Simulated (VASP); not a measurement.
## W: single point with r2SCAN

Crystal: W.

```xyz
1
Lattice="-1.6458 1.6458 1.6458 1.6458 -1.6458 1.6458 1.6458 1.6458 -1.6458" Properties=species:S:1:pos:R:3 pbc="T T T"
W     0.0000    0.0000    0.0000
```

```
Program                : VASP 6.6.1
Task                   : single point
Functional             : r2SCAN
Potentials or basis    : VASP PAW PBE potentials, release 64 (W_sv)
Cutoff                 : 520 eV
k mesh                 : 23 × 23 × 23
Occupations            : fermi-dirac, width 0.1 eV
Spin                   : no spin polarisation
Dipole correction      : no
Further INCAR settings : ALGO = Normal; EDIFF = 1e-06; NBANDS = 13
```

```
Pressure               : -28.1 GPa
Band gap on the k mesh : zero (bands 7 and 8 overlap by 5.41 eV)
```

Levels at points of the mesh, in eV from the Fermi level:
| k point | band 3 | band 4 | band 5 | band 6 | band 7 | band 8 | band 9 | band 10 | band 11 | band 12 |
| --- | --- | --- | --- | --- | --- | --- | --- | --- | --- | --- |
| (0.00, 0.00, 0.00) | -39.27 | -39.27 | -9.42 | -1.08 | -1.08 | -1.08 | 2.32 | 2.32 | 15.01 | 15.01 |

Run time: 2.9 min on 1 thread of Intel Xeon 8481C (shared host), peak memory 0.21 GiB.

Caveat: the cell stands under tension; the PAW data sets were made with another functional, which shifts forces and pressure a little; spin-orbit coupling is left out, which moves the levels of the heavy elements.
